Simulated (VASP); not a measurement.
HfSnTe4, 6 atoms in the cell. The structure is monoclinic, space group P2/m (No. 10). Conventional cell: a = 6.717 Å, b = 3.973 Å, c = 7.354 Å, α = 90.00°, β = 90.25°, γ = 90.00°. Within 3.8 Å of Hf (site symmetry 2/m) lie 6 Te at 2.89 Å. Sn (site symmetry 2/m) has 6 Te at 2.97 to 3.06 Å and 2 Sn at 3.97 Å within 4.0 Å. Within 3.8 Å of Te (site symmetry m) lie 1 Hf at 2.89 Å and 2 Sn at 2.97 Å. Within 3.8 Å of Te (site symmetry m) lie 2 Hf at 2.89 Å and 1 Sn at 3.06 Å. 

| Property | Result |
| --- | --- |
| Program | VASP 6.6.1 |
| Task | single point |
| Functional | PBE |
| Potentials or basis | VASP PAW PBE potentials, release 64 (Hf_pv, Sn_d, Te) |
| Cutoff | 500 eV |
| k mesh | 6 × 10 × 6 |
| Occupations | gaussian, width 0.1 eV |
| Spin | no spin polarisation |
| Dipole correction | no |
| Further INCAR settings | ALGO = Normal; EDIFF = 1e-06; NBANDS = 33 |

Potentials or basis: VASP PAW PBE potentials, release 64 (Hf_pv, Sn_d, Te).

Run with:

```sh
$ cat potpaw_PBE.64/Hf_pv/POTCAR potpaw_PBE.64/Sn_d/POTCAR potpaw_PBE.64/Te/POTCAR > POTCAR
$ mpirun -np 1 vasp_std > vasp.out
```

Hardware: 1 thread of Oxide Virtual Turin-like Processor (shared host).

Problem. How long does it take, and how much memory?

Solution. Wall time 6.2 min on 1 thread of Oxide Virtual Turin-like Processor, with other jobs on the host, peak memory 0.75 GiB. Counts: scf iterations 15, k points 120.
